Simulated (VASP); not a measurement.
# Co (P-3m1) in VASP: settings compared

Co is run at these levels: PBEsol+D4, RPBE+D4, PBEsol; tasks: relaxation of cell and atoms, single point.

All numbers are computed with VASP 6.6.1; they aren't measurements. Logs are shortened: lines on timing, memory, paths and dates and some standing lists are left out, and cuts for length are marked.

## (1) The cell of the first run

Symmetry: P-3m1, No. 164, trigonal system. The conventional cell has a = 2.487 Å, b = 2.487 Å, c = 4.063 Å, α = 90.00°, β = 90.00°, γ = 120.00°. Co (site symmetry 3m) has 12 Co at 2.42 to 2.55 Å within 3.2 Å.

## (2) Relaxation of cell and atoms, PBEsol+D4, collinear spin, ferromagnetic start

Contents of INCAR:

```
ALGO = Normal
EDIFF = 1E-6
EDIFFG = -0.01
ENCUT = 600
GGA = PS
IBRION = 2
ISIF = 3
ISMEAR = -1
ISPIN = 2
IVDW = 13
LASPH = True
LCHARG = False
LMAXMIX = 4
LORBIT = 11
LREAL = False
LWAVE = False
MAGMOM = 2 2
NELM = 150
NSW = 60
PREC = Accurate
SIGMA = 0.05
```

Contents of KPOINTS:

```
k-points
0
Gamma
  12 12 7
```

Contents of POSCAR:

```
Co
1.0
    2.4873648738      0.0000000000      0.0000000000
   -1.2436824369      2.1541211692      0.0000000000
    0.0000000000      0.0000000000      4.0632895034
Co
2
Direct
    0.3333333333      0.6666666667      0.7401390000
    0.6666666667      0.3333333333      0.2598610000
```

Potentials or basis: VASP PAW PBE potentials, release 64 (Co).

The run is started by

```sh
$ cat potpaw_PBE.64/Co/POTCAR > POTCAR
$ mpirun -np 1 vasp_std > vasp.out
```

OUTCAR:

```text
EDIFF = 1E-6
   EDIFFG = -0.01
   ENCUT = 600
   GGA = PS
   IBRION = 2
   ISIF = 3
   ISMEAR = -1
   ISPIN = 2
   IVDW = 13
   LASPH = True
   LORBIT = 11
   LREAL = False
   NELM = 150
   NSW = 60
   PREC = Accurate

 ion  position               nearest neighbor table
   1  0.333  0.667  0.740-   2 2.42   2 2.42   2 2.42   2 2.55   2 2.55   2 2.55
   2  0.667  0.333  0.260-   1 2.42   1 2.42   1 2.42   1 2.55   1 2.55   1 2.55

  LATTYP: Found a hexagonal cell.
 ALAT       =     2.4873648738
 C/A-ratio  =     1.6335719565

  Lattice vectors:

 A1 = (   2.4873648738,   0.0000000000,   0.0000000000)
 A2 = (  -1.2436824369,   2.1541211692,   0.0000000000)
 A3 = (   0.0000000000,   0.0000000000,   4.0632895034)

Analysis of symmetry for initial positions (statically):
=====================================================================
 Subroutine PRICEL returns:
 Original cell was already a primitive cell.

 Routine SETGRP: Setting up the symmetry group for a
 hexagonal supercell.

 Subroutine GETGRP returns: Found 12 space group operations
 (whereof 12 operations were pure point group operations)
 out of a pool of 24 trial point group operations.

The static configuration has the point symmetry D_3d.

Analysis of symmetry for dynamics (positions and initial velocities):
=====================================================================
 Subroutine PRICEL returns:
 Original cell was already a primitive cell.

 Routine SETGRP: Setting up the symmetry group for a
 hexagonal supercell.

 Subroutine GETGRP returns: Found 12 space group operations
 (whereof 12 operations were pure point group operations)
 out of a pool of 24 trial point group operations.

The dynamic configuration has the point symmetry D_3d.

Analysis of structural, dynamic, and magnetic symmetry:
=====================================================================
 Subroutine PRICEL returns:
 Original cell was already a primitive cell.

 Routine SETGRP: Setting up the symmetry group for a
 hexagonal supercell.

 Subroutine GETGRP returns: Found 12 space group operations
 (whereof 12 operations were pure point group operations)
 out of a pool of 24 trial point group operations.

The overall configuration has the point symmetry D_3d.

 Subroutine INISYM returns: Found 12 space group operations
 (whereof 12 operations are pure point group operations),
 and found     1 'primitive' translations

----------------------------------------------------------------------------------------

                                     Primitive cell

  volume of cell :      21.7715

  direct lattice vectors                    reciprocal lattice vectors
     2.487364874  0.000000000  0.000000000     0.402031889  0.232113220  0.000000000
    -1.243682437  2.154121169  0.000000000     0.000000000  0.464226439  0.000000000
     0.000000000  0.000000000  4.063289503     0.000000000  0.000000000  0.246106018

  length of vectors
     2.487364874  2.487364874  4.063289503     0.464226439  0.464226439  0.246106018

  position of ions in fractional coordinates (direct lattice)
     0.333333333  0.666666667  0.740139000
     0.666666667  0.333333333  0.259861000

  ion indices of the primitive-cell ions
   primitive index   ion index
                 1           1
                 2           2

----------------------------------------------------------------------------------------

 KPOINTS: k-points

Automatic generation of k-mesh.
 Grid dimensions read from file:
 generate k-points for:   12   12    7

 Generating k-lattice:

  Cartesian coordinates                     Fractional coordinates (reciprocal lattice)
     0.033502657  0.019342768  0.000000000     0.083333333  0.000000000  0.000000000
     0.000000000  0.038685537  0.000000000     0.000000000  0.083333333  0.000000000
     0.000000000  0.000000000  0.035158003     0.000000000  0.000000000  0.142857143

  Length of vectors
     0.038685537  0.038685537  0.035158003

  Shift w.r.t. Gamma in fractional coordinates (k-lattice)
     0.000000000  0.000000000  0.000000000

 Subroutine IBZKPT returns following result:
 ===========================================

 Found    112 irreducible k-points:

 Following reciprocal coordinates:
            Coordinates               Weight
  0.000000  0.000000  0.000000      1.000000
  0.083333  0.000000  0.000000      6.000000
  0.166667  0.000000  0.000000      6.000000
  0.250000  0.000000  0.000000      6.000000
  0.333333  0.000000  0.000000      6.000000
  0.416667  0.000000  0.000000      6.000000
[... 16 lines left out ...]
  0.166667  0.000000  0.142857      6.000000
  0.000000  0.166667  0.142857      6.000000
 [... further k-points ...]
   k-points           NKPTS =    112   k-points in BZ     NKDIM =    112   number of bands    NBANDS=     15
   number of dos      NEDOS =    301   number of ions     NIONS =      2
   total plane-waves  NPLWV =  12800
   dimension x,y,z NGX =    20 NGY =   20 NGZ =   32
   dimension x,y,z NGXF=    40 NGYF=   40 NGZF=   64
   ions per type =               2
   NGX,Y,Z   is equivalent  to a cutoff of  13.37, 13.37, 13.09 a.u.
   NGXF,Y,Z  is equivalent  to a cutoff of  26.73, 26.73, 26.19 a.u.
 SYSTEM =  unknown system
   PREC   = accura    normal or accurate (medium, high low for compatibility)
   ISTART =      0    job   : 0-new  1-cont  2-samecut
   ICHARG =      2    charge: 1-file 2-atom 10-const
   ISPIN  =      2    spin polarized calculation?
   LNONCOLLINEAR =      F non collinear calculations
   LSORBIT =      F    spin-orbit coupling
   LASPH  =      T    aspherical Exc in radial PAW
   ENCUT  =  600.0 eV  44.10 Ry    6.64 a.u.   4.97  4.97  8.12*2*pi/ulx,y,z
   NELM   =    150;   NELMIN=  2; NELMDL= -5     # of ELM steps
   EDIFF  = 0.1E-05   stopping-criterion for ELM
   LREAL  =      F    real-space projection
   EDIFFG = -.1E-01   stopping-criterion for IOM
   NSW    =     60    number of steps for IOM
   IBRION =      2    ionic relax: 0-MD 1-quasi-New 2-CG
   NFREE  =      1    steps in history (QN), initial steepest desc. (CG)
   ISIF   =      3    stress and relaxation
   ISYM   =      2    0-nonsym 1-usesym 2-fastsym
   POTIM  = 0.5000    time-step for ionic-motion
   TEBEG  =    0.0;   TEEND  =   0.0 temperature during run
   PSTRESS=    0.0 pullay stress
   NELECT =      18.0000    total number of electrons
   NUPDOWN=      -1.0000    fix difference up-down
   EMIN   =  10.00;   EMAX   =-10.00  energy-range for DOS
   EFERMI =   0.00;   METHOD = LEGACY
   ISMEAR =    -1;   SIGMA  =   0.05  broadening in eV -4-tet -1-fermi 0-gaus
   EFERMI_NEDOS =   21; number of points for ismear=-14 and -15
   IALGO  =     38    algorithm
   IMIX   =      4    mixing-type and parameters
     AMIX     =   0.40;   BMIX     =  1.00
     AMIX_MAG =   1.60;   BMIX_MAG =  1.00
  volume/ion in A,a.u.               =      10.89        73.46
  Fermi-wavevector in a.u.,A,eV,Ry     =   1.536514  2.903591 32.121660  2.360875
  Thomas-Fermi vector in A             =   2.643152
   LORBIT       =     11    0 simple, 1 ext, 2 COOP (PROOUT), +10 PAW based schemes
   GGA     = PS    functional components
   LHFCALC =     F    Hartree Fock is set to
   AEXX    =    0.0000 exact exchange contribution
   IVDW    =    13    specifies the selected vdW correction
   LEPSILON=     F    determine dielectric tensor
   LRPA    =     F    only Hartree local field effects (RPA)
 conjugate gradient relaxation of ions
 spin polarized calculation
  energy-cutoff  :      600.00
  volume of cell :       21.77
 maximum number of plane-waves:       756
   NGX =  9   NGY =  9   NGZ = 17

--------------------------------------- Ionic step        1  -------------------------------------------

 number of electron      17.9999997 magnetization       3.2480291

 Free energy of the ion-electron system (eV)
  ---------------------------------------------------
  ext. energy  EPLUGINS =         0.00000000
  ---------------------------------------------------
  free energy    TOTEN  =       -15.41677342 eV

  energy without entropy =      -15.40142354  energy(sigma->0) =      -15.40909848

------------------------ aborting loop because EDIFF is reached ----------------------------------------

  DFT-D4 for vdW energy calculation

  Edisp (eV):   -0.49132
[... 231 lines left out ...]
--------------------------------------- Ionic step        7  -------------------------------------------

 number of electron      18.0000004 magnetization       3.0587669

 Free energy of the ion-electron system (eV)
  ---------------------------------------------------
  ext. energy  EPLUGINS =         0.00000000
  ---------------------------------------------------
  free energy    TOTEN  =       -15.47242572 eV

  energy without entropy =      -15.45763007  energy(sigma->0) =      -15.46502789

 E-fermi :  11.0200     XC(G=0): -13.9716

 val. band max:       11.0058557669   @ k =   0.2500   0.0000   0.0000
 cond. band min:      11.0267611146   @ k =   0.1667   0.0833   0.1429
 fundamental gap:      0.0209053477
 Fermi energy:        11.0200127767

 spin component 1

 k-point     1 :       0.0000    0.0000    0.0000
  band No.  band energies     occupation
      1       1.6644      1.00000
      2       5.5721      1.00000
      3       8.3634      1.00000
      4       8.3783      1.00000
      5       8.3783      1.00000
      6       8.7324      1.00000
      7       8.7324      1.00000
      8       9.1167      1.00000
      9       9.1167      1.00000
     10      10.3513      1.00000
     11      10.3513      1.00000
     12      10.8826      0.93981
     13      18.0075      0.00000
     14      33.4721      0.00000
[... 401 lines left out ...]
      2       6.1190      1.00000
      3       7.8298      1.00000
      4       7.9061      1.00000
      5       8.3991      1.00000
      6       8.6653      1.00000
      7       8.8020      1.00000
      8       9.0311      1.00000
      9       9.1869      1.00000
     10       9.2859      1.00000
     11      10.4270      0.99999
     12      12.9069      0.00000
     13      19.6025      0.00000
     14      28.2097      0.00000
     15      32.1809      0.00000

 [... further k-points ...]

 spin component 2

 k-point     1 :       0.0000    0.0000    0.0000
  band No.  band energies     occupation
      1       1.7330      1.00000
      2       6.4881      1.00000
      3       9.9094      1.00000
      4       9.9132      1.00000
      5       9.9132      1.00000
      6      10.3200      1.00000
      7      10.3200      1.00000
      8      10.7728      0.99293
      9      10.7728      0.99293
     10      10.9131      0.89454
     11      12.1207      0.00000
     12      12.1207      0.00000
     13      19.0058      0.00000
     14      33.3195      0.00000
[... 401 lines left out ...]
      2       7.0220      1.00000
      3       8.9387      1.00000
      4       9.2560      1.00000
      5       9.9348      1.00000
      6      10.2416      1.00000
      7      10.2556      1.00000
      8      10.6346      0.99955
      9      10.8301      0.97809
     10      10.8909      0.92973
     11      12.2109      0.00000
     12      14.0105      0.00000
     13      20.3696      0.00000
     14      28.5830      0.00000
     15      32.5251      0.00000

 [... further k-points ...]

------------------------ aborting loop because EDIFF is reached ----------------------------------------

  DFT-D4 for vdW energy calculation

  Edisp (eV):   -0.52304
[... 25 lines left out ...]
  FREE ENERGIE OF THE ION-ELECTRON SYSTEM (eV)
  ---------------------------------------------------
  free  energy   TOTEN  =       -15.9954615763 eV

  energy  without entropy=      -15.9806659298  energy(sigma->0) =      -15.98806375

 reached required accuracy - stopping structural energy minimisation

 total charge

# of ion       s       p       d       tot
------------------------------------------
    1        0.516   0.584   7.308   8.408
    2        0.516   0.584   7.308   8.408
--------------------------------------------------
tot          1.033   1.168  14.615  16.816

 magnetization (x)

# of ion       s       p       d       tot
------------------------------------------
    1       -0.016  -0.051   1.599   1.533
    2       -0.016  -0.051   1.599   1.533
--------------------------------------------------
tot         -0.031  -0.102   3.199   3.065
```

Wall time 3.7 min (1 thread of Intel Xeon Platinum 8488C (Sapphire Rapids), shared host); peak memory 0.21 GiB.

Results:

```yaml
Free_energy: -15.9955 eV
Relaxed_volume: 10.16 Å³/atom
Relaxed_cell: a = 2.441 Å, b = 2.441 Å, c = 3.939 Å, α = 90.00°, β = 90.00°, γ = 120.00°
Space_group_after_relaxing_to_0.1_Å: P6_3/mmc (No. 194)
Energy_gained_by_relaxing: 43.7 meV/atom
Ionic_steps: 7
Pressure_after_relaxing: 0.0 GPa
Net_moment: 3.06 μB per cell
Site_moments: Co +1.53 μB
Valence_electrons_inside_the_program's_atomic_spheres: Co 8.41
Dispersion_energy_per_atom: -0.262 eV
```

Step by step:
```tsv
step	energy change (eV)	largest force (eV/Å)	pressure (GPa)	volume (Å³)
1	0.0000	0.4289	-13.41	21.77
2	-0.0039	0.4704	20.32	19.02
3	-0.0721	0.5110	1.07	20.29
4	-0.0868	0.0886	0.72	20.26
5	-0.0872	0.0004	0.83	20.26
6	-0.0871	0.0035	-0.92	20.40
7	-0.0874	0.0016	0.03	20.32
```

Final structure:
```
Co
1.0
     2.44073    0.00000    0.00000
    -1.22036    2.11373    0.00000
     0.00000    0.00000    3.93904
Co
2
Direct
  0.33333 0.66667 0.74998
  0.66667 0.33333 0.25002
```

Caveat: the PAW data sets were made with another functional, which shifts forces and pressure a little.

## (3) Relaxation of cell and atoms, RPBE+D4, collinear spin, ferromagnetic start

Contents of INCAR:

```
SYSTEM = Co
PREC = Accurate
ENCUT = 600
EDIFF = 1E-6
ISMEAR = -1
SIGMA = 0.05
LREAL = .False.
LASPH = .True.
NELM = 150
ALGO = Normal
ISIF = 3
LWAVE = .False.
LCHARG = .False.
ISPIN = 2
MAGMOM = 2 2
LORBIT = 11
LMAXMIX = 4
GGA = RP
IVDW = 13
IBRION = 2
NSW = 60
EDIFFG = -0.01
```

Contents of KPOINTS:

```
Automatic mesh
0
Gamma
  12 12 7
  0 0 0
```

POSCAR is that of step 2.

Potentials or basis: VASP PAW PBE potentials, release 64 (Co).

The run is started by

```sh
$ cat potpaw_PBE.64/Co/POTCAR > POTCAR
$ mpirun -np 1 vasp_std > vasp.out
```

It took 3 min on 1 thread of Intel Xeon Platinum 8488C (Sapphire Rapids), shared host; peak memory 0.2 GiB.

The run converged. Its results:

* Free energy: -14.7113 eV
* Relaxed volume: 10.52 Å³/atom
* Relaxed cell: a = 2.470 Å, b = 2.470 Å, c = 3.983 Å, α = 90.00°, β = 90.00°, γ = 120.00°
* Space group after relaxing (to 0.1 Å): P6_3/mmc (No. 194)
* Energy gained by relaxing: 18.8 meV/atom
* Ionic steps: 7
* Pressure after relaxing: 0.0 GPa
* Largest force after relaxing: 0.004 eV/Å
* Net moment: 3.20 μB per cell
* Site moments: Co +1.62 μB
* Valence electrons inside the program's atomic spheres: Co 8.34
* Dispersion energy per atom: -0.863 eV

Forces on the atoms (eV/Å):
```
Co   0.000  0.000  0.004
Co   0.000  0.000 -0.004
```

Stress tensor (GPa, compression positive):
```
-0.02  0.00  0.00
 0.00 -0.02  0.00
 0.00  0.00  0.08
```

Step by step:
```
step  energy change (eV)  largest force (eV/Å)  pressure (GPa)  volume (Å³)
   1              0.0000                0.5110           -5.91        21.77
   2             -0.0245                0.2729            5.84        20.53
   3             -0.0284                0.3538            2.42        20.85
   4             -0.0374                0.0111            0.48        21.00
   5             -0.0375                0.0060            0.52        20.99
   6             -0.0375                0.0112           -0.46        21.09
   7             -0.0375                0.0036            0.02        21.04
```

Final structure:
```yaml
crystal:
  lattice:
    - [2.46994, 0.00000, 0.00000]
    - [-1.23497, 2.13903, 0.00000]
    - [0.00000, 0.00000, 3.98271]
  atoms:
    - { symbol: Co, position: [0.33333, 0.66667, 0.74994] }
    - { symbol: Co, position: [0.66667, 0.33333, 0.25006] }
```

Levels at points of the mesh, in eV from the Fermi level:
Spin up:
```
           k point  band 9  band 10  band 11  band 12  band 13  band 14
(0.00, 0.00, 0.00)   -1.98    -0.82    -0.82    -0.03     6.69    22.20
(0.50, 0.00, 0.00)   -0.58    -0.54     1.37     3.47     9.98    10.69
```
Spin down:
```csv
k point,band 5,band 6,band 7,band 8,band 9,band 10
"(0.00, 0.00, 0.00)",-0.99,-0.60,-0.60,-0.18,-0.18,-0.15
"(0.50, 0.00, 0.00)",-1.17,-1.06,-0.62,1.23,1.38,1.41
```

Caveat: the PAW data sets were made with another functional, which shifts forces and pressure a little.

(Part 1 of 2 ends here.)
